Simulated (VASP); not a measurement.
A run of VASP 6.6.1 is set up as follows.

Contents of INCAR:

```
SYSTEM = Ga2SiS
  PREC = Accurate
  ENCUT = 500
  EDIFF = 1E-6
  ISMEAR = 0
  SIGMA = 0.15
  LREAL = .FALSE.
  LASPH = .TRUE.
  NELM = 120
  ALGO = Normal
  ISIF = 2
  LWAVE = .FALSE.
  LCHARG = .FALSE.
  GGA = PE
  NBANDS = 26
  GGA_COMPAT = .FALSE.
```

The input KPOINTS:

```
regular mesh
0
G
  4 4 3
  0 0 0
```

Contents of POSCAR:

```
Ga2SiS
1.0
    3.9464886160      0.0000000000      0.0000000000
   -1.9732443080      3.4177593972      0.0000000000
    0.0000000000      0.0000000000      7.0421594798
Ga Si S
2 1 1
Direct
    0.3333333333      0.6666666667      0.0532435274
    0.0000000000      0.0000000000      0.8240551989
    0.3333333333      0.6666666667      0.6738468090
    0.3333333333      0.6666666667      0.3771935547
```

Potentials or basis: VASP PAW PBE potentials, release 64 (Ga_d, Si, S).

The run is started by

```console
$ cat potpaw_PBE.64/Ga_d/POTCAR potpaw_PBE.64/Si/POTCAR potpaw_PBE.64/S/POTCAR > POTCAR
$ mpirun -np 1 vasp_std > vasp.out
```

Problem. Estimate the pressure.

Solution. 0.1 GPa.

Problem. What does it give for the band gap on the k mesh?

Solution. Zero (bands 18 and 19 overlap by 1.37 eV).

Stress tensor (GPa, compression positive):
```
0.02 0.00 0.00
0.00 0.02 0.00
0.00 0.00 0.12
```

Caveat: the k points lie up to 0.46 Å⁻¹ apart, too coarse for converged energies and pressures of a metal.

Time and hardware: the PBE single point behind this (4 atoms in its input) took 25 s on one MPI rank of Intel Xeon 8481C. The host was shared with other jobs.
